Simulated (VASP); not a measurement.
# Hf3Si4O16 (a cell with a defect) in VASP: a series of runs, part 2 of 3

VASP 6.6.1. The steps go on from the part before.

## 3. Single point, PBE, collinear spin

File INCAR:

```
ALGO     = Normal         # electronic algorithm
EDIFF    = 1E-6           # SCF threshold, eV
ENCUT    = 520            # plane-wave cutoff, eV
GGA      = PE             # functional
GGA_COMPAT= F            
ISIF     = 2              # what is computed and relaxed
ISMEAR   = -1             # smearing method
ISPIN    = 2              # spin polarisation
LASPH    = T              # aspherical terms in the spheres
LCHARG   = F              # write CHGCAR
LMAXMIX  = 4              # l up to which the mixer works
LORBIT   = 11             # projections on sites
LREAL    = F              # projectors in reciprocal space
LWAVE    = F              # write WAVECAR
MAGMOM   = 0 0 0 0 0 0 0 0 0.04 0.17 0 0 0.17 0 0.04 0.04 0 0 0.17 0 0.17 0 0.04 # initial moments
NBANDS   = 92             # bands
NELECT   = 145.0        
NELM     = 200            # most SCF steps
NUPDOWN  = 1.0            # fixed moment
PREC     = Accurate       # precision mode
SIGMA    = 0.01           # smearing width, eV
```

File KPOINTS:

```
k-points
0
Gamma
  1 1 1
```

File POSCAR:

```
Hf3Si4O16
1.0
    6.6465279200      0.0000000000      0.0000000000
    0.0000000000      6.6465279200      0.0000000000
    0.0000000000      0.0000000000      6.0147349600
Hf Si O
3 4 16
Direct
   -0.0005752079     -0.0005245547     -0.0000697152
   -0.0006401354      0.4994700078      0.2584561047
    0.4994034605     -0.0005252548      0.7413400380
   -0.0007188908      0.4994964497      0.7482057707
    0.4993968363     -0.0005561736      0.2516972872
   -0.0005738324     -0.0005039061      0.4999537721
    0.4993632229      0.4994651044     -0.0000151693
    0.0013785734      0.8144997824      0.3257502367
    0.4972818802      0.2904944159      0.8577597115
    0.1764739615      0.4928802006      0.5659874953
    0.6948590183      0.0010906004      0.0865549155
    0.3040109652     -0.0022946045      0.0863447662
    0.8222392119      0.5061008642      0.5657781121
   -0.0022707952      0.1844046859      0.3256491676
    0.5017298388      0.7084405770      0.8577316115
    0.2903052341      0.4974813614      0.1420605941
    0.8143616541      0.0016409709      0.6740242921
    0.0005819786      0.6949110887      0.9134828791
    0.4923349807      0.1765953612      0.4339449126
   -0.0023486126      0.3040828386      0.9134809793
    0.5060911934      0.8223414315      0.4340470768
    0.1842634497     -0.0025847533      0.6743609494
    0.7082475408      0.5015714463      0.1424162785
```

Potentials or basis: VASP PAW PBE potentials, release 64 (Hf_pv, Si, O).

On the command line:

```bash
cat potpaw_PBE.64/Hf_pv/POTCAR potpaw_PBE.64/Si/POTCAR potpaw_PBE.64/O/POTCAR > POTCAR
mpirun -np 1 vasp_gam > vasp.out
```

OUTCAR:

```text
EDIFF = 1E-6
   ENCUT = 520
   GGA = PE
   ISIF = 2
   ISMEAR = -1
   ISPIN = 2
   LASPH = T
   LORBIT = 11
   LREAL = F
   NELECT = 145.0
   NELM = 200
   NUPDOWN = 1.0
   PREC = Accurate

 ion  position               nearest neighbor table
   1  0.999  0.999  1.000-  18 2.09  12 2.09  11 2.09  20 2.09  22 2.31  14 2.31   8 2.31  17 2.31
                             6 3.01   6 3.01   2 3.67   2 3.67   3 3.67   3 3.67
   2  0.999  0.499  0.258-  16 2.06  23 2.06   8 2.13  14 2.13  13 2.19  10 2.19  20 2.45  18 2.45
                             4 2.95   4 3.07   1 3.67   1 3.67
[... 450 lines left out ...]
      6.64175      3.31992      4.50026        -0.002995      0.000354      0.054586
      3.31926      6.64283      1.51389        -0.005332     -0.001952     -0.097461
      6.64271      6.64318      3.00709        -0.000224     -0.004053     -0.005420
[... 15 lines left out ...]
      1.22471      6.62935      4.05610         0.133509     -0.000254      0.117327
      4.70739      3.33371      0.85660         0.185184     -0.002248      0.066475
 -----------------------------------------------------------------------------------
    total drift:                                0.000555      0.000433      0.001158

  FREE ENERGIE OF THE ION-ELECTRON SYSTEM (eV)
  ---------------------------------------------------
  free  energy   TOTEN  =      -180.3736816113 eV

  energy  without entropy=     -180.3702678832  energy(sigma->0) =     -180.37197475

 total charge

# of ion       s       p       d       tot
------------------------------------------
    1        0.276   6.645   1.454   8.375
    2        0.282   6.640   1.458   8.380
    3        0.282   6.639   1.457   8.379
    4        0.682   1.060   0.000   1.742
    5        0.682   1.060   0.000   1.742
    6        0.669   1.064   0.000   1.732
[... 15 lines left out ...]
   22        1.549   3.661   0.000   5.211
   23        1.554   3.612   0.000   5.166
--------------------------------------------------
tot         28.416  81.978   4.369 114.764

 magnetization (x)

# of ion       s       p       d       tot
------------------------------------------
    1       -0.000  -0.000  -0.002  -0.002
    2       -0.001   0.005  -0.003   0.001
    3       -0.001   0.005  -0.003   0.001
    4       -0.002  -0.001   0.000  -0.003
    5       -0.002  -0.001   0.000  -0.003
    6       -0.000   0.000   0.000  -0.000
[... 15 lines left out ...]
   22       -0.000   0.001   0.000   0.001
   23        0.001   0.041   0.000   0.042
--------------------------------------------------
tot          0.008   0.856  -0.008   0.856
```

OSZICAR:

```text
N       E                     dE             d eps       ncg     rms          rms(c)
DAV:   1     0.136860501337E+04    0.13686E+04   -0.92320E+04   376   0.161E+03
DAV:   2    -0.108210531093E+03   -0.14768E+04   -0.14105E+04   464   0.419E+02
[... 13 lines left out ...]
DAV:  16    -0.180374267582E+03   -0.41941E-02   -0.16491E-03   392   0.168E-01    0.115E+00
DAV:  17    -0.180373334014E+03    0.93357E-03   -0.63691E-04   536   0.149E-01    0.424E-01
DAV:  18    -0.180373672440E+03   -0.33843E-03   -0.28482E-04   424   0.963E-02    0.865E-02
DAV:  19    -0.180373679156E+03   -0.67159E-05   -0.54246E-05   424   0.291E-02    0.271E-02
DAV:  20    -0.180373681920E+03   -0.27641E-05   -0.95538E-06   448   0.142E-02    0.568E-02
DAV:  21    -0.180373681611E+03    0.30855E-06   -0.43008E-06   384   0.115E-02
   1 F= -.18037368E+03 E0= -.18037197E+03  d E =-.341373E-02  mag=     1.0000
```

stdout:

```text
POSCAR found type information on POSCAR HfSiO
 POSCAR found :  3 types and      23 ions
 scaLAPACK will be used
 -----------------------------------------------------------------------------
|                                                                             |
|                                                                             |
|     You have a (more or less) 'large supercell' and for larger cells it     |
|     might be more efficient to use real-space projection operators.         |
|     Therefore, try LREAL= Auto in the INCAR file.                           |
|     Mind: For very accurate calculation, you might also keep the            |
|     reciprocal projection scheme (i.e. LREAL=.FALSE.).                      |
|                                                                             |
 -----------------------------------------------------------------------------

 LDA part: xc-table for (Slater+PW92), standard interpolation
 POSCAR, INCAR and KPOINTS ok, starting setup
 FFT: planning ... GRIDC
 FFT: planning ... GRID_SOFT
 FFT: planning ... GRID
 WAVECAR not read
 entering main loop
 the old and the new charge density differ
 old charge density:   142.00000 new  145.00000
    0.954E+01
```

Wall time 1.8 min (1 thread of Intel Xeon 8259CL, shared host); peak memory 0.39 GiB.

What came out:

- Free energy: -180.3737 eV
- Largest force: 0.205 eV/Å
- Net moment: 1.00 μB per cell
- Site moments: Hf -0.00, +0.00 (each value once); Si -0.00; O +0.00, +0.04, +0.17 (each value once) μB
- Valence electrons inside the program's atomic spheres: Hf 8.38; Si 1.74, 1.73, 1.68 (each value once); O 5.21, 5.17, 5.12, 5.19, 5.11 (each value once)

Forces on the atoms (eV/Å):
```
Hf  -0.003  0.001  0.005
Hf   0.000  0.002  0.065
Hf   0.000  0.000 -0.038
Si  -0.003  0.000  0.055
Si  -0.005 -0.002 -0.097
Si   0.000 -0.004 -0.005
Si   0.002  0.002 -0.003
O    0.000 -0.129 -0.117
O    0.001 -0.192 -0.071
O    0.004 -0.004 -0.141
O    0.140 -0.002 -0.096
O   -0.134  0.005 -0.094
O   -0.003  0.001 -0.138
O   -0.003  0.135 -0.117
O   -0.002  0.188 -0.070
O   -0.189  0.000  0.069
O   -0.129 -0.001  0.121
O    0.001  0.133  0.090
O   -0.002  0.004  0.155
O    0.005 -0.134  0.092
O    0.002 -0.002  0.153
O    0.134  0.000  0.117
O    0.185 -0.002  0.066
```

Caveat: the k points lie up to 1.04 Å⁻¹ apart, too coarse for converged energies, forces and pressures; the cell carries a net charge on a neutralising background, which shifts energy and pressure; the total moment is fixed, so each spin has its own Fermi level and the state may be an excited one.

## 4. Single point, PBE, collinear spin

File INCAR:

```
SYSTEM = Hf3Si4O16
PREC = Accurate
ENCUT = 520
EDIFF = 1E-6
ISMEAR = -1
SIGMA = 0.01
LREAL = .FALSE.
LASPH = .TRUE.
NELM = 200
ALGO = Normal
ISIF = 2
LWAVE = .FALSE.
LCHARG = .TRUE.
ISPIN = 2
MAGMOM = 0 0 0 0 0 0 0 0.17 0 0.04 0 0 0.04 0.17 0 0.17 0 0.04 0 0.04 0 0 0.17
LORBIT = 11
NUPDOWN = 1.0
LMAXMIX = 4
GGA = PE
LELF = .TRUE.
LVHAR = .TRUE.
NELECT = 145.0
NBANDS = 92
GGA_COMPAT = .FALSE.
```

File KPOINTS:

```
Automatic mesh
0
G
  1 1 1
  0 0 0
```

File POSCAR:

```
Hf3Si4O16
1.0
    6.6465279200      0.0000000000      0.0000000000
    0.0000000000      6.6465279200      0.0000000000
    0.0000000000      0.0000000000      6.0147349600
Hf Si O
3 4 16
Direct
   -0.0002527692     -0.0001717640      0.0099196487
   -0.5002249817      0.4998293515      0.4930594129
    0.4997757920     -0.0001636081      0.7515115550
   -0.0002383233      0.4998153332      0.7516200289
    0.4997706140     -0.0001823442      0.2515356122
   -0.0002447232     -0.0001742011      0.4996753773
    0.4997842218      0.4998447368      0.0033070689
   -0.0073287551      0.8227078570      0.3173557414
    0.5015133859      0.3044386066      0.8380372286
    0.2087617880      0.4976100645      0.6094060735
    0.6847208422      0.0018502607      0.0772616837
    0.3148387483     -0.0023026610      0.0772254839
    0.7907948062      0.5019913599      0.6093541971
    0.0068966871      0.1769009614      0.3172944282
    0.4980736602      0.6952245827      0.8379914029
    0.3226739513      0.4927490143      0.1856243465
    0.8043714854      0.0015730706      0.6649400727
   -0.0025425540      0.7088104033      0.8938087661
    0.5018419849      0.1847754603      0.4257840437
    0.0020358638      0.2908262969      0.8938502356
    0.4976773164      0.8149090900      0.4258547180
    0.1951390453     -0.0018033767      0.6649682897
    0.6768990089      0.5069919119      0.1856139599
```

On the command line:

```bash
cat potpaw_PBE.64/Hf_pv/POTCAR potpaw_PBE.64/Si/POTCAR potpaw_PBE.64/O/POTCAR > POTCAR
mpirun -np 1 vasp_gam > vasp.out
```

Wall time 1.7 min (1 thread of Intel Xeon 8259CL, shared host); peak memory 0.39 GiB.

The run converged. Its results:

- Free energy: -180.3737 eV
- Largest force: 0.201 eV/Å
- Net moment: 1.00 μB per cell
- Site moments: Hf +0.00, -0.00 (each value once); Si -0.00; O +0.17, +0.00, +0.04 (each value once) μB
- Valence electrons inside the program's atomic spheres: Hf 8.38; Si 1.68, 1.73, 1.74 (each value once); O 5.11, 5.19, 5.17, 5.21 (each value once)

Forces on the atoms (eV/Å):
```
Hf   0.003 -0.001  0.055
Hf  -0.001  0.000 -0.052
Hf  -0.002  0.000  0.001
Si   0.001 -0.001 -0.002
Si  -0.002 -0.001 -0.005
Si   0.003  0.001  0.077
Si   0.000  0.001 -0.071
O    0.001 -0.001 -0.143
O   -0.005 -0.140 -0.093
O    0.188  0.005 -0.072
O    0.130  0.001 -0.118
O   -0.130  0.001 -0.117
O   -0.188 -0.005 -0.072
O   -0.002  0.002 -0.142
O    0.005  0.139 -0.094
O   -0.003  0.001  0.146
O   -0.141 -0.005  0.098
O    0.007  0.186  0.064
O    0.000  0.133  0.116
O   -0.007 -0.182  0.063
O    0.001 -0.133  0.116
O    0.140  0.001  0.097
O    0.002 -0.002  0.147
```

Caveat: the k points lie up to 1.04 Å⁻¹ apart, too coarse for converged energies, forces and pressures; the cell carries a net charge on a neutralising background, which shifts energy and pressure; the total moment is fixed, so each spin has its own Fermi level and the state may be an excited one.

[end of part 2 of 3]
